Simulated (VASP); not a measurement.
**TaBiO: single point with PBE**

TaBiO:

```
Ta Bi O
1.0
     4.11578    0.00000    0.00000
     0.00000    4.11578    0.00000
     0.00000    0.00000    7.19537
Ta Bi O
2 2 2
Direct
  0.00000 0.00000 0.00000
  0.50000 0.50000 0.00000
  0.50000 0.00000 0.66212
  0.00000 0.50000 0.33788
  0.50000 0.00000 0.08118
  0.00000 0.50000 0.91882
```

The cell was generated, and may not be a known phase.

```json
{
  "Program": "VASP 6.6.1",
  "Task": "single point",
  "Functional": "PBE",
  "Potentials or basis": "VASP PAW PBE potentials, release 64 (Ta_pv, Bi_d, O)",
  "Cutoff": "600 eV",
  "k mesh": "3 × 3 × 2",
  "Occupations": "gaussian, width 0.15 eV",
  "Spin": "no spin polarisation"
}
```

```
Pressure               : 0.2 GPa
Largest force          : 0.067 eV/Å
Band gap on the k mesh : zero (bands 32 and 33 overlap by 0.38 eV)
```

Forces on the atoms (eV/Å):
```
Ta   0.000  0.000  0.000
Ta   0.000  0.000  0.000
Bi   0.000  0.000  0.017
Bi   0.000  0.000 -0.017
O    0.000  0.000  0.067
O    0.000  0.000 -0.067
```

Stress tensor (GPa, compression positive):
```
0.11 0.00 0.00
0.00 0.11 0.00
0.00 0.00 0.30
```

Levels at points of the mesh, in eV from the Fermi level:
| k point | band 29 | band 30 | band 31 | band 32 | band 33 | band 34 | band 35 | band 36 |
| --- | --- | --- | --- | --- | --- | --- | --- | --- |
| (0.00, 0.00, 0.00) | -0.47 | -0.47 | -0.21 | -0.21 | 0.29 | 1.09 | 2.22 | 2.42 |
| (0.00, 0.00, 0.50) | -1.25 | -0.96 | -0.96 | 0.35 | 0.78 | 0.78 | 2.16 | 2.16 |

Run time: 38 s on 1 thread of Intel Xeon 8481C (shared host), peak memory 0.27 GiB.

Caveat: the k points lie up to 0.51 Å⁻¹ apart; spin-orbit coupling is left out, which moves the levels of the heavy elements.
